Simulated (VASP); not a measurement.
# Si2W (C2/m) in VASP: a series of runs, part 2 of 2

VASP 6.6.1. Earlier steps stand in the parts before.

## Step 3: Single point, LDA (equal xy, yz and zx shear strains of -2 %)

File INCAR:

```
SYSTEM = Si2W
  PREC = Accurate
  ENCUT = 520
  EDIFF = 1E-6
  ISMEAR = -1
  SIGMA = 0.05
  LREAL = .False.
  LASPH = .True.
  NELM = 80
  ALGO = Normal
  ISIF = 2
  LWAVE = .False.
  LCHARG = .True.
  GGA = CA
  LELF = .True.
  LVHAR = .True.
  NBANDS = 18
```

File KPOINTS:

```
Automatic mesh
0
Gamma
  11 11 14
  0 0 0
```

File POSCAR:

```
Si2W
1.0
   -1.6614600000      1.5826600000      3.9400000000
    1.5826600000     -1.6614600000      3.9400000000
    1.6293400000      1.6293400000     -3.9721200000
Si W
2 1
Direct
    0.3330000000      0.3330000000      0.0000000000
    0.6670000000      0.6670000000      0.0000000000
    0.0000000000      0.0000000000      0.0000000000
```

Potentials or basis: VASP PAW LDA potentials, release 64 (Si, W_sv).

The run is started by

```sh
$ cat potpaw_LDA.64/Si/POTCAR potpaw_LDA.64/W_sv/POTCAR > POTCAR
$ mpirun -np 1 vasp_std > vasp.out
```

OUTCAR:

```text
SYSTEM = Si2W
   PREC = Accurate
   ENCUT = 520
   EDIFF = 1E-6
   ISMEAR = -1
   LREAL = .False.
   LASPH = .True.
   NELM = 80
   ISIF = 2
   GGA = CA

 ion  position               nearest neighbor table
   1  0.333  0.333  0.000-   2 2.57   3 2.57   3 2.62   2 2.63   2 2.63   3 2.64   2 2.64   2 2.64
                             3 2.64   3 2.64
   2  0.667  0.667  0.000-   1 2.57   3 2.57   3 2.62   1 2.63   1 2.63   3 2.64   1 2.64   1 2.64
                             3 2.64   3 2.64
   3  0.000  0.000  0.000-   2 2.57   1 2.57   2 2.62   1 2.62   2 2.64   1 2.64   2 2.64   1 2.64
                             1 2.64   2 2.64

  Warning from LATTYP: Got some problem with cell dimensions!
  Tried to take original basis but could not verify dimensions!
  LATTYP: Found a base centered monoclinic cell.
 ALAT       =     4.4974882330
 B/A-ratio  =     1.0200979445
 C/A-ratio  =     0.9963466461
 COS(beta)  =    -0.4768411860

  Lattice vectors:

 A1 = (  -3.2120000000,   0.0321200000,   0.0321200000)
 A2 = (   0.0321200000,  -3.2120000000,   0.0321200000)
 A3 = (   1.5505400000,   1.5505400000,   3.9078800000)

Analysis of symmetry for initial positions (statically):
=====================================================================
 Subroutine PRICEL returns:
 Original cell was already a primitive cell.

 Routine SETGRP: Setting up the symmetry group for a
 base centered monoclinic supercell.

 Subroutine GETGRP returns: Found  4 space group operations
 (whereof  4 operations were pure point group operations)
 out of a pool of  4 trial point group operations.

The static configuration has the point symmetry C_2h.

Analysis of symmetry for dynamics (positions and initial velocities):
=====================================================================
 Subroutine PRICEL returns:
 Original cell was already a primitive cell.

 Routine SETGRP: Setting up the symmetry group for a
 base centered monoclinic supercell.

 Subroutine GETGRP returns: Found  4 space group operations
 (whereof  4 operations were pure point group operations)
 out of a pool of  4 trial point group operations.

The dynamic configuration has the point symmetry C_2h.

 Subroutine INISYM returns: Found  4 space group operations
 (whereof  4 operations are pure point group operations),
 and found     1 'primitive' translations

----------------------------------------------------------------------------------------

                                     Primitive cell

  volume of cell :      40.6365

  direct lattice vectors                    reciprocal lattice vectors
    -1.661460000  1.582660000  3.940000000     0.004427521  0.312677524  0.130074604
     1.582660000 -1.661460000  3.940000000     0.312677524  0.004427521  0.130074604
     1.629340000  1.629340000 -3.972120000     0.314540819  0.314540819  0.006290816

  length of vectors
     4.559480454  4.559480454  4.592083946     0.338683096  0.338683096  0.444872373

  position of ions in fractional coordinates (direct lattice)
     0.333000000  0.333000000  0.000000000
     0.667000000  0.667000000  0.000000000
     0.000000000  0.000000000  0.000000000

  ion indices of the primitive-cell ions
[... 25 lines left out ...]

 Subroutine IBZKPT returns following result:
 ===========================================

 Found    468 irreducible k-points:

 Following reciprocal coordinates:
            Coordinates               Weight
  0.000000  0.000000  0.000000      1.000000
  0.090909 -0.000000  0.000000      4.000000
  0.181818  0.000000 -0.000000      4.000000
  0.272727  0.000000 -0.000000      4.000000
  0.363636  0.000000  0.000000      4.000000
  0.454545 -0.000000  0.000000      4.000000
[... 16 lines left out ...]
 -0.272727  0.181818  0.000000      4.000000
 -0.181818  0.181818  0.000000      2.000000
 [... further k-points ...]
   k-points           NKPTS =    468   k-points in BZ     NKDIM =    468   number of bands    NBANDS=     18
   number of dos      NEDOS =    301   number of ions     NIONS =      3
   total plane-waves  NPLWV =  46656
   dimension x,y,z NGX =    36 NGY =   36 NGZ =   36
   dimension x,y,z NGXF=    72 NGYF=   72 NGZF=   72
   ions per type =               2   1
   NGX,Y,Z   is equivalent  to a cutoff of  13.13, 13.13, 13.03 a.u.
   NGXF,Y,Z  is equivalent  to a cutoff of  26.25, 26.25, 26.07 a.u.
 SYSTEM =  Si2W
   PREC   = accura    normal or accurate (medium, high low for compatibility)
   ISTART =      0    job   : 0-new  1-cont  2-samecut
   ICHARG =      2    charge: 1-file 2-atom 10-const
   ISPIN  =      1    spin polarized calculation?
   LNONCOLLINEAR =      F non collinear calculations
   LSORBIT =      F    spin-orbit coupling
   LASPH  =      T    aspherical Exc in radial PAW
   ENCUT  =  520.0 eV  38.22 Ry    6.18 a.u.   8.48  8.48  8.54*2*pi/ulx,y,z
   NELM   =     80;   NELMIN=  2; NELMDL= -5     # of ELM steps
   EDIFF  = 0.1E-05   stopping-criterion for ELM
   LREAL  =      F    real-space projection
   EDIFFG = 0.1E-04   stopping-criterion for IOM
   NSW    =      0    number of steps for IOM
   IBRION =     -1    ionic relax: 0-MD 1-quasi-New 2-CG
   NFREE  =      0    steps in history (QN), initial steepest desc. (CG)
   ISIF   =      2    stress and relaxation
   ISYM   =      2    0-nonsym 1-usesym 2-fastsym
   POTIM  = 0.5000    time-step for ionic-motion
   TEBEG  =    0.0;   TEEND  =   0.0 temperature during run
   PSTRESS=    0.0 pullay stress
   NELECT =      22.0000    total number of electrons
   NUPDOWN=      -1.0000    fix difference up-down
   EMIN   =  10.00;   EMAX   =-10.00  energy-range for DOS
   EFERMI =   0.00;   METHOD = LEGACY
   ISMEAR =    -1;   SIGMA  =   0.05  broadening in eV -4-tet -1-fermi 0-gaus
   EFERMI_NEDOS =   21; number of points for ismear=-14 and -15
   IALGO  =     38    algorithm
   IMIX   =      4    mixing-type and parameters
     AMIX     =   0.40;   BMIX     =  1.00
     AMIX_MAG =   1.60;   BMIX_MAG =  1.00
  volume/ion in A,a.u.               =      13.55        91.41
  Fermi-wavevector in a.u.,A,eV,Ry     =   1.334270  2.521404 24.222127  1.780276
  Thomas-Fermi vector in A             =   2.463064
   LORBIT       =      0    0 simple, 1 ext, 2 COOP (PROOUT), +10 PAW based schemes
   GGA     = CA    functional components
   LHFCALC =     F    Hartree Fock is set to
   AEXX    =    0.0000 exact exchange contribution
   IVDW    =     0    specifies the selected vdW correction
   LEPSILON=     F    determine dielectric tensor
   LRPA    =     F    only Hartree local field effects (RPA)
 non-spin polarized calculation
  energy-cutoff  :      520.00
  volume of cell :       40.64
 maximum number of plane-waves:      1116
 NGX is ok and might be reduce to    36

 number of electron      22.0000000 magnetization

 Free energy of the ion-electron system (eV)
  ---------------------------------------------------
  ext. energy  EPLUGINS =         0.00000000
  ---------------------------------------------------
  free energy    TOTEN  =       -27.29820812 eV

  energy without entropy =      -27.29539131  energy(sigma->0) =      -27.29679972

 E-fermi :  11.8286     XC(G=0): -12.6246

 val. band max:       11.8201254954   @ k =   0.2727   0.2727   0.2143
 cond. band min:      11.8466181962   @ k =   0.4545   0.4545   0.3571
 fundamental gap:      0.0264927008
 Fermi energy:        11.8286298262

 k-point     1 :       0.0000    0.0000    0.0000
  band No.  band energies     occupation
      1     -61.6022      2.00000
      2     -26.1355      2.00000
      3     -26.0853      2.00000
      4     -26.0837      2.00000
      5      -2.1535      2.00000
      6       5.0635      2.00000
[... 481 lines left out ...]
      5      -1.1479      2.00000
      6       5.8590      2.00000
[... 10 lines left out ...]
     17      18.7648      0.00000
     18      18.8957      0.00000

 [... further k-points ...]

------------------------ aborting loop because EDIFF is reached ----------------------------------------

  FORCE on cell =-STRESS in cart. coord.  units (eV):
  Direction    XX          YY          ZZ          XY          YZ          ZX
  --------------------------------------------------------------------------------------
  -------------------------------------------------------------------------------------
  Total       -1.3196202     -1.3196202     -2.1111098      1.0517338      1.0566648      1.0566648
  in kB      -52.0287539    -52.0287539    -83.2348680     41.4667786     41.6611939     41.6611919
  external PRESSURE =     -62.4307919 kB  Pullay stress =       0.0000000 kB

 VOLUME and BASIS-vectors are now :
 -----------------------------------------------------------------------------
  energy-cutoff  :      520.00
  volume of cell :       40.64
      direct lattice vectors                 reciprocal lattice vectors
    -1.661460000  1.582660000  3.940000000     0.004427521  0.312677524  0.130074604
     1.582660000 -1.661460000  3.940000000     0.312677524  0.004427521  0.130074604
     1.629340000  1.629340000 -3.972120000     0.314540819  0.314540819  0.006290816

 POSITION                                       TOTAL-FORCE (eV/Angst)
 -----------------------------------------------------------------------------------
     -0.02624     -0.02624      2.62404        -0.028007     -0.028007      0.298574
     -0.05256     -0.05256      5.25596         0.028007      0.028007     -0.298574
      0.00000      0.00000      0.00000        -0.000000     -0.000000     -0.000000
 -----------------------------------------------------------------------------------
    total drift:                                0.000000      0.000000     -0.000000

  FREE ENERGIE OF THE ION-ELECTRON SYSTEM (eV)
  ---------------------------------------------------
  free  energy   TOTEN  =       -27.2982081212 eV

  energy  without entropy=      -27.2953913142  energy(sigma->0) =      -27.29679972
```

It took 9.4 min on 1 thread of AMD EPYC 7R43 (Zen 3), shared host; peak memory 0.39 GiB.

What came out:

```yaml
Free_energy: -27.2982 eV
Pressure: -6.2 GPa
Largest_force: 0.301 eV/Å
Band_gap_on_the_k_mesh: zero (bands 11 and 12 overlap by 1.19 eV)
```

Forces on the atoms (eV/Å):
```
Si  -0.028 -0.028  0.299
Si   0.028  0.028 -0.299
W    0.000  0.000  0.000
```

Levels at points of the mesh, in eV from the Fermi level:
| k point | band 9 | band 10 | band 11 | band 12 | band 13 | band 14 |
| --- | --- | --- | --- | --- | --- | --- |
| (0.00, 0.00, 0.00) | -2.98 | -2.65 | 0.64 | 2.59 | 2.89 | 3.27 |
| (0.00, 0.00, 0.50) | -4.94 | -3.26 | -1.71 | 2.69 | 2.90 | 3.04 |

Caveat: the cell differs from its parent crystal (equal xy, yz and zx shear strains of -2 %); the cell stands under tension; spin-orbit coupling is left out, which moves the levels of the heavy elements.

## Step 4: Single point, LDA (equal xy, yz and zx shear strains of +1 %)

File INCAR:

```
PREC = Accurate
ENCUT = 520
EDIFF = 1E-7
ISMEAR = -1
SIGMA = 0.05
LREAL = F
LASPH = T
NELM = 100
ALGO = Normal
ISIF = 2
LWAVE = F
LCHARG = T
GGA = CA
LELF = T
LVHAR = T
NBANDS = 18
```

File KPOINTS:

```
regular mesh
0
Gamma
  11 11 14
```

File POSCAR:

```
Si2W
1.0
   -1.5782700000      1.6176700000      3.9400000000
    1.6176700000     -1.5782700000      3.9400000000
    1.5943300000      1.5943300000     -3.9239400000
Si W
2 1
Direct
    0.3330000000      0.3330000000      0.0000000000
    0.6670000000      0.6670000000      0.0000000000
    0.0000000000      0.0000000000      0.0000000000
```

The run is started by

```sh
$ cat potpaw_LDA.64/Si/POTCAR potpaw_LDA.64/W_sv/POTCAR > POTCAR
$ mpirun -np 1 vasp_std > vasp.out
```

Wall time 13 min (1 thread of AMD EPYC 7R43 (Zen 3), shared host); peak memory 0.39 GiB.

The run converged. Its results:

| Property | Result |
| --- | --- |
| Free energy | -27.3221 eV |
| Pressure | -6.5 GPa |
| Largest force | 0.317 eV/Å |
| Band gap on the k mesh | zero (bands 11 and 12 overlap by 1.23 eV) |

Forces on the atoms (eV/Å):
```
Si   0.005  0.005  0.317
Si  -0.005 -0.005 -0.317
W    0.000  0.000  0.000
```

Stress tensor (GPa, compression positive):
```
-5.41 -1.88 -1.95
-1.88 -5.41 -1.95
-1.95 -1.95 -8.55
```

Levels at points of the mesh, in eV from the Fermi level:
```tsv
k point	band 7	band 8	band 9	band 10	band 11	band 12	band 13	band 14	band 15	band 16
(0.00, 0.00, 0.00)	-3.81	-3.32	-2.90	-2.77	0.65	2.64	2.94	3.22	3.25	4.48
(0.00, 0.00, 0.50)	-5.99	-5.44	-5.05	-3.26	-1.54	2.56	2.90	3.07	3.75	4.38
```

Caveat: the cell differs from its parent crystal (equal xy, yz and zx shear strains of +1 %); the cell stands under tension; spin-orbit coupling is left out, which moves the levels of the heavy elements.

## Step 5: The runs side by side

```tsv
cell	gap on the mesh (eV)	pressure (GPa)	largest force (eV/Å)
a = 4.532, b = 4.532, c = 4.481 Å, angles 138.2, 138.2, 59.2°, 3 atoms	none	-5.9	0.30
a = 4.559, b = 4.559, c = 4.592 Å, angles 138.9, 138.9, 60.4°, 3 atoms	none	-6.2	0.30
a = 4.542, b = 4.542, c = 4.526 Å, angles 138.5, 138.5, 59.7°, 3 atoms	none	-6.5	0.32
```

Alike in all rows: task single point; level LDA; potentials or basis VASP PAW LDA potentials, release 64 (Si, W_sv); no spin polarisation; k mesh 11 × 11 × 14; cutoff (eV) 520; smearing fermi-dirac 0.05 eV.

Caveats: the cell stands under tension; spin-orbit coupling is left out, which moves the levels of the heavy elements.

Total energies depend on the potentials used, so only differences within one code and one set of settings carry meaning.

The gap in the log of VASP goes by the Fermi energy; the results here count the filled bands.